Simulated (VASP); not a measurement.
The system is Si.

```xyz
2
Lattice="0.0000 2.7136 2.7136 2.7136 0.0000 2.7136 2.7136 2.7136 0.0000" Properties=species:S:1:pos:R:3 pbc="T T T"
Si    4.0703    4.0703    4.0703
Si    2.7136    2.7136    2.7136
```

```yaml
Program: VASP 6.6.1
Task: relaxation of cell and atoms
Functional: PBE
Potentials_or_basis: VASP PAW PBE potentials, release 64 (Si)
Cutoff: 500 eV
k_mesh: 14 × 14 × 14
Occupations: gaussian, width 0.02 eV
Spin: no spin polarisation
```

At the start: pressure 2.1 GPa; volume 19.98 Å³/atom.

Task: Where does the relaxation end?

Result: Over 3 steps the energy falls by 3.0 meV/atom and the volume is 20.44 Å³/atom (+2.3 %); space group Fd-3m (No. 227, to 0.1 Å) before and after.

The path:
| step | energy change (eV) | largest force (eV/Å) | pressure (GPa) | volume (Å³) |
| --- | --- | --- | --- | --- |
| 1 | 0.0000 | 0.0000 | 2.13 | 39.96 |
| 2 | -0.0033 | 0.0000 | -1.33 | 41.52 |
| 3 | -0.0060 | 0.0000 | 0.01 | 40.88 |

Final structure:
```cif
data_structure
_symmetry_space_group_name_H-M 'P 1'
_symmetry_Int_Tables_number 1
_cell_length_a 3.8668
_cell_length_b 3.8668
_cell_length_c 3.8668
_cell_angle_alpha 60.000
_cell_angle_beta 60.000
_cell_angle_gamma 60.000
_cell_volume 40.88
loop_
_atom_site_label
_atom_site_type_symbol
_atom_site_fract_x
_atom_site_fract_y
_atom_site_fract_z
_atom_site_occupancy
Si1 Si 0.75000 0.75000 0.75000 1
Si2 Si 0.50000 0.50000 0.50000 1
```

The PBE cell relaxation behind this (2 atoms in its input) needed 95 s (wall time) on one MPI rank of Intel Xeon 8481C. Launch command: `mpirun -np 1 vasp_std > vasp.out`. The host was shared, so the time is rough.
